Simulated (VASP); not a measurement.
MgO, 4 atoms in the cell. The structure is hexagonal, space group P6_3mc (No. 186). The conventional cell has a = 3.288 Å, b = 3.288 Å, c = 5.034 Å, α = 90.00°, β = 90.00°, γ = 120.00°. Mg (site symmetry 3m) has 4 O at 1.97 to 1.99 Å within 2.6 Å. Within 2.6 Å of O (site symmetry 3m) lie 4 Mg at 1.97 to 1.99 Å. 

* Program: VASP 6.6.1
* Task: single point
* Functional: LDA
* Potentials or basis: VASP PAW LDA potentials, release 64 (Mg, O)
* Cutoff: 600 eV
* k mesh: 3 × 3 × 2
* Occupations: gaussian, width 0.01 eV
* Spin: no spin polarisation
* Dipole correction: no
* Further INCAR settings: ALGO = Normal; EDIFF = 1e-06; NBANDS = 16

Potentials or basis: VASP PAW LDA potentials, release 64 (Mg, O).

The run is started by

```sh
$ cat potpaw_LDA.64/Mg/POTCAR potpaw_LDA.64/O/POTCAR > POTCAR
$ mpirun -np 1 vasp_std > vasp.out
```

Hardware: 1 thread of Intel Xeon 8259CL, on a shared host.

Question: How long does it take, and how much memory?

Answer: Run time: 12 s on 1 thread of Intel Xeon 8259CL, on a shared host, peak memory 0.15 GiB. Counts: scf iterations 12, k points 6.
